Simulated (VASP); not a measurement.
# MoS2 (w_v.pb) in VASP: single point with PBEsol+D4

Aim: the single point of MoS2 (w_v.pb) with PBEsol+D4.

All numbers are computed with VASP 6.6.1; they aren't measurements. Logs are shortened: lines on timing, memory, paths and dates and some standing lists are left out, and cuts for length are marked.

**1. The cell of the first run**

The cell holds a slab with vacuum, 9 atoms: a = 5.413 Å, b = 5.413 Å, c = 32.442 Å, α = 90.00°, β = 90.00°, γ = 120.00°.

**2. Single point, PBEsol+D4**

The input, INCAR:

```
SYSTEM = MoS2
ALGO     = Normal         ! electronic algorithm
DIPOL    = 0.5 0.5 0.586
EDIFF    = 1E-6           ! SCF threshold, eV
ENCUT    = 400            ! plane-wave cutoff, eV
GGA      = PS             ! functional
GGA_COMPAT= .False.      
IDIPOL   = 3            
ISIF     = 2              ! what is computed and relaxed
ISMEAR   = 0              ! smearing method
IVDW     = 13             ! dispersion correction
LASPH    = .True.         ! aspherical terms in the spheres
LCHARG   = .False.        ! write CHGCAR
LDIPOL   = .True.       
LREAL    = .False.        ! projectors in reciprocal space
LWAVE    = .False.        ! write WAVECAR
NBANDS   = 49             ! bands
NELM     = 120            ! most SCF steps
NELMDL   = -8           
PREC     = Accurate       ! precision mode
SIGMA    = 0.04           ! smearing width, eV
```

The input, KPOINTS:

```
k-points
0
Gamma
  9 9 1
  0 0 0
```

The input, POSCAR:

```
MoS2
1.0
    0.0000000285      5.4129561809      0.0000000000
   -4.6877575764     -2.7064780658      0.0000000000
    0.0000000000      0.0000000000     32.4419827641
S Mo
6 3
Direct
    0.5000000000      0.5000000000      0.5332824632
    0.1666666667      0.8333333333      0.5331307815
    0.8333333333      0.1666666667      0.5414316033
    0.5000000000      0.5000000000      0.6345368998
    0.1666666667      0.8333333333      0.6344476005
    0.8333333333      0.1666666667      0.6347227366
    0.8331046635      0.8307297494      0.5870971652
    0.4976250858      0.1668953365      0.5870971652
    0.1692702506      0.5023749142      0.5870971652
```

Potentials or basis: VASP PAW PBE potentials, release 64 (S, Mo_sv).

On the command line:

```bash
cat potpaw_PBE.64/S/POTCAR potpaw_PBE.64/Mo_sv/POTCAR > POTCAR
mpirun -np 1 vasp_std > vasp.out
```

OUTCAR:

```text
SYSTEM = MoS2
   EDIFF = 1E-6
   ENCUT = 400
   GGA = PS
   ISIF = 2
   ISMEAR = 0
   IVDW = 13
   LASPH = .True.
   LREAL = .False.
   NELM = 120
   NELMDL = -8
   PREC = Accurate

 ion  position               nearest neighbor table
   1  0.500  0.500  0.533-   8 2.51   7 2.51   9 2.51
   2  0.167  0.833  0.533-   9 2.51   8 2.51   7 2.51
   3  0.833  0.167  0.541-   9 2.35   7 2.35   8 2.35
   4  0.500  0.500  0.635-   8 2.37   7 2.37   9 2.37
   5  0.167  0.833  0.634-   9 2.37   8 2.37   7 2.37
   6  0.833  0.167  0.635-   9 2.39   7 2.39   8 2.39
   7  0.833  0.831  0.587-   3 2.35   5 2.37   4 2.37   6 2.39   1 2.51   2 2.51   8 3.11   9 3.11
                             8 3.12   9 3.12   9 3.15   8 3.15
   8  0.498  0.167  0.587-   3 2.35   5 2.37   4 2.37   6 2.39   1 2.51   2 2.51   7 3.11   9 3.11
                             9 3.12   7 3.12   9 3.15   7 3.15
   9  0.169  0.502  0.587-   3 2.35   5 2.37   4 2.37   6 2.39   1 2.51   2 2.51   7 3.11   8 3.11
                             8 3.12   7 3.12   7 3.15   8 3.15

  LATTYP: Found a hexagonal cell.
 ALAT       =     5.4129561809
 C/A-ratio  =     5.9933946775

  Lattice vectors:

 A1 = (   0.0000000285,   5.4129561809,   0.0000000000)
 A2 = (  -4.6877575764,  -2.7064780658,   0.0000000000)
 A3 = (   0.0000000000,   0.0000000000,  32.4419827641)

Analysis of symmetry for initial positions (statically):
=====================================================================
 Subroutine PRICEL returns:
 Original cell was already a primitive cell.

 Routine SETGRP: Setting up the symmetry group for a
 hexagonal supercell.

 Subroutine GETGRP returns: Found  3 space group operations
 (whereof  1 operations were pure point group operations)
 out of a pool of 24 trial point group operations.

The static configuration has the point symmetry C_1 .
 The point group associated with its full space group is C_3 .

Analysis of symmetry for dynamics (positions and initial velocities):
=====================================================================
 Subroutine PRICEL returns:
 Original cell was already a primitive cell.

 Routine SETGRP: Setting up the symmetry group for a
 hexagonal supercell.

 Subroutine GETGRP returns: Found  3 space group operations
 (whereof  1 operations were pure point group operations)
 out of a pool of 24 trial point group operations.

The dynamic configuration has the point symmetry C_1 .
 The point group associated with its full space group is C_3 .

 Subroutine INISYM returns: Found  3 space group operations
 (whereof  1 operations are pure point group operations),
 and found     1 'primitive' translations

----------------------------------------------------------------------------------------

                                     Primitive cell

  volume of cell :     823.2032

  direct lattice vectors                    reciprocal lattice vectors
     0.000000029  5.412956181  0.000000000    -0.106660805  0.184741936  0.000000000
    -4.687757576 -2.706478066  0.000000000    -0.213321612  0.000000001  0.000000000
     0.000000000  0.000000000 32.441982764     0.000000000  0.000000000  0.030824257

  length of vectors
     5.412956181  5.412956181 32.441982764     0.213321612  0.213321612  0.030824257

  position of ions in fractional coordinates (direct lattice)
     0.500000000  0.500000000  0.533282463
     0.166666667  0.833333333  0.533130781
     0.833333333  0.166666667  0.541431603
     0.500000000  0.500000000  0.634536900
     0.166666667  0.833333333  0.634447601
     0.833333333  0.166666667  0.634722737
     0.833104664  0.830729749  0.587097165
     0.497625086  0.166895336  0.587097165
     0.169270251  0.502374914  0.587097165

  ion indices of the primitive-cell ions
   primitive index   ion index
                 1           1
                 2           2
                 3           3
                 4           4
                 5           5
                 6           6
                 7           7
                 8           8
                 9           9

----------------------------------------------------------------------------------------

 KPOINTS: k-points

Automatic generation of k-mesh.
 Grid dimensions read from file:
 generate k-points for:    9    9    1

 Generating k-lattice:

  Cartesian coordinates                     Fractional coordinates (reciprocal lattice)
    -0.011851201  0.020526882  0.000000000     0.111111111 -0.000000000  0.000000000
    -0.023702401  0.000000000  0.000000000     0.000000000  0.111111111  0.000000000
     0.000000000  0.000000000  0.030824257     0.000000000  0.000000000  1.000000000

  Length of vectors
     0.023702401  0.023702401  0.030824257

  Shift w.r.t. Gamma in fractional coordinates (k-lattice)
     0.000000000  0.000000000  0.000000000

 Subroutine IBZKPT returns following result:
 ===========================================

 Found     15 irreducible k-points:

 Following reciprocal coordinates:
            Coordinates               Weight
  0.000000  0.000000  0.000000      1.000000
  0.111111  0.000000  0.000000      6.000000
  0.222222  0.000000  0.000000      6.000000
  0.333333  0.000000  0.000000      6.000000
  0.444444  0.000000  0.000000      6.000000
  0.111111  0.111111  0.000000      6.000000
  0.222222  0.111111  0.000000      6.000000
 -0.222222  0.333333  0.000000      6.000000
  0.333333  0.111111  0.000000      6.000000
 -0.333333  0.444444  0.000000      6.000000
  0.444444  0.111111  0.000000      6.000000
  0.222222  0.222222  0.000000      6.000000
  0.333333  0.222222  0.000000      6.000000
 -0.333333 -0.444444  0.000000      6.000000
  0.333333  0.333333  0.000000      2.000000
   k-points           NKPTS =     15   k-points in BZ     NKDIM =     15   number of bands    NBANDS=     49
   number of dos      NEDOS =    301   number of ions     NIONS =      9
   total plane-waves  NPLWV = 279936
   dimension x,y,z NGX =    36 NGY =   36 NGZ =  216
   dimension x,y,z NGXF=    72 NGYF=   72 NGZF=  432
   ions per type =               6   3
   NGX,Y,Z   is equivalent  to a cutoff of  11.06, 11.06, 11.07 a.u.
   NGXF,Y,Z  is equivalent  to a cutoff of  22.11, 22.11, 22.14 a.u.
 SYSTEM =  MoS2
   PREC   = accura    normal or accurate (medium, high low for compatibility)
   ISTART =      0    job   : 0-new  1-cont  2-samecut
   ICHARG =      2    charge: 1-file 2-atom 10-const
   ISPIN  =      1    spin polarized calculation?
   LNONCOLLINEAR =      F non collinear calculations
   LSORBIT =      F    spin-orbit coupling
   LASPH  =      T    aspherical Exc in radial PAW
   ENCUT  =  400.0 eV  29.40 Ry    5.42 a.u.   8.83  8.83 52.90*2*pi/ulx,y,z
   NELM   =    120;   NELMIN=  2; NELMDL= -8     # of ELM steps
   EDIFF  = 0.1E-05   stopping-criterion for ELM
   LREAL  =      F    real-space projection
   EDIFFG = 0.1E-04   stopping-criterion for IOM
   NSW    =      0    number of steps for IOM
   IBRION =     -1    ionic relax: 0-MD 1-quasi-New 2-CG
   NFREE  =      0    steps in history (QN), initial steepest desc. (CG)
   ISIF   =      2    stress and relaxation
   ISYM   =      2    0-nonsym 1-usesym 2-fastsym
   POTIM  = 0.5000    time-step for ionic-motion
   TEBEG  =    0.0;   TEEND  =   0.0 temperature during run
   PSTRESS=    0.0 pullay stress
   NELECT =      78.0000    total number of electrons
   NUPDOWN=      -1.0000    fix difference up-down
   EMIN   =  10.00;   EMAX   =-10.00  energy-range for DOS
   EFERMI =   0.00;   METHOD = LEGACY
   ISMEAR =     0;   SIGMA  =   0.04  broadening in eV -4-tet -1-fermi 0-gaus
   EFERMI_NEDOS =   21; number of points for ismear=-14 and -15
   IALGO  =     38    algorithm
   IMIX   =      4    mixing-type and parameters
     AMIX     =   0.40;   BMIX     =  1.00
     AMIX_MAG =   1.60;   BMIX_MAG =  1.00
  volume/ion in A,a.u.               =      91.47       617.25
  Fermi-wavevector in a.u.,A,eV,Ry     =   0.746341  1.410380  7.578785  0.557025
  Thomas-Fermi vector in A             =   1.842140
   LORBIT       =      0    0 simple, 1 ext, 2 COOP (PROOUT), +10 PAW based schemes
   GGA     = PS    functional components
   LHFCALC =     F    Hartree Fock is set to
   AEXX    =    0.0000 exact exchange contribution
   IVDW    =    13    specifies the selected vdW correction
   LEPSILON=     F    determine dielectric tensor
   LRPA    =     F    only Hartree local field effects (RPA)
 non-spin polarized calculation
 Gauss-broadening in eV      SIGMA  =   0.04
  energy-cutoff  :      400.00
  volume of cell :      823.20
 maximum number of plane-waves:     15015
   NGX = 17   NGY = 17   NGZ =105

 dipolmoment           0.000000      0.000000     -0.002659 electrons x Angstroem

 number of electron      78.0000005 magnetization

 dipolmoment           0.000000      0.000000      0.006617 electrons x Angstroem

 Free energy of the ion-electron system (eV)
  ---------------------------------------------------
  ext. energy  EPLUGINS =         0.00000000
  ---------------------------------------------------
  free energy    TOTEN  =       -69.77746342 eV

  energy without entropy =      -69.77746342  energy(sigma->0) =      -69.77746342

 E-fermi :  -3.1581     XC(G=0):  -2.4420

 val. band max:       -3.4342038898   @ k =   0.0000   0.0000   0.0000
 cond. band min:      -1.6482867840   @ k =   0.4444   0.0000   0.0000
 fundamental gap:      1.7859171058
 Fermi energy:        -3.1580731994

 k-point     1 :       0.0000    0.0000    0.0000
  band No.  band energies     occupation
      1     -64.1349      2.00000
      2     -64.0809      2.00000
      3     -64.0809      2.00000
      4     -38.4256      2.00000
      5     -38.3765      2.00000
      6     -38.3549      2.00000
[... 41 lines left out ...]
     48      -0.1280      0.00000
     49       0.4077      0.00000
[... 726 lines left out ...]
     48       0.1173      0.00000
     49       0.6549      0.00000

------------------------ aborting loop because EDIFF is reached ----------------------------------------

 vacuum level on the upper side and lower side of the slab       (xc-potential included)        -0.047        -0.091

  DFT-D4 for vdW energy calculation

  Edisp (eV):   -1.52994

  FORCE on cell =-STRESS in cart. coord.  units (eV):
  Direction    XX          YY          ZZ          XY          YZ          ZX
  --------------------------------------------------------------------------------------
  -------------------------------------------------------------------------------------
  Total      -1.73550    -1.73550    -6.29314     0.00000     0.00000    -0.00000
  in kB      -3.37775    -3.37775   -12.24816     0.00000     0.00000    -0.00000
  external pressure =       -6.33 kB  Pullay stress =        0.00 kB

 VOLUME and BASIS-vectors are now :
 -----------------------------------------------------------------------------
  energy-cutoff  :      400.00
  volume of cell :      823.20
      direct lattice vectors                 reciprocal lattice vectors
     0.000000029  5.412956181  0.000000000    -0.106660805  0.184741936  0.000000000
    -4.687757576 -2.706478066  0.000000000    -0.213321612  0.000000001  0.000000000
     0.000000000  0.000000000 32.441982764     0.000000000  0.000000000  0.030824257

 POSITION                                       TOTAL-FORCE (eV/Angst)
 -----------------------------------------------------------------------------------
     -2.34388      1.35324     17.30074         0.000000     -0.000000      2.315483
     -3.90646     -1.35324     17.29582         0.000000     -0.000000      2.364673
     -0.78129      4.05972     17.56511         0.000000     -0.000000     -0.722308
     -2.34388      1.35324     20.58564         0.000000      0.000000      0.247595
     -3.90646     -1.35324     20.58274         0.000000      0.000000      0.262329
     -0.78129      4.05972     20.59166         0.000000     -0.000000      0.234978
     -3.89426      2.26121     19.04660         0.374899      0.238614     -1.567583
     -0.78236      2.24192     19.04660         0.019196     -0.443980     -1.567583
     -2.35501     -0.44341     19.04660        -0.394096      0.205365     -1.567583
 -----------------------------------------------------------------------------------
    total drift:                               -0.000001     -0.000000     -0.000522

  FREE ENERGIE OF THE ION-ELECTRON SYSTEM (eV)
  ---------------------------------------------------
  free  energy   TOTEN  =       -71.3073998520 eV

  energy  without entropy=      -71.3073998520  energy(sigma->0) =      -71.30739985

 vacuum level on the upper side and lower side of the slab         2.481         2.434
```

It took 9.1 min on 1 thread of Intel Xeon 6975P-C (Granite Rapids), shared host; peak memory 0.75 GiB.

What came out:

| Item | Value |
| --- | --- |
| Free energy | -71.3074 eV |
| Largest force | 2.365 eV/Å |
| Band gap on the k mesh | 1.79 eV |
| Dispersion energy per atom | -0.170 eV |

Forces in eV/Å, atoms in the order of the input:
```
S    0.000  0.000  2.315
S    0.000  0.000  2.365
S    0.000  0.000 -0.722
S    0.000  0.000  0.248
S    0.000  0.000  0.262
S    0.000  0.000  0.235
Mo   0.375  0.239 -1.568
Mo   0.019 -0.444 -1.568
Mo  -0.394  0.205 -1.568
```

Caveat: the PAW data sets were made with another functional, which shifts forces and pressure a little.
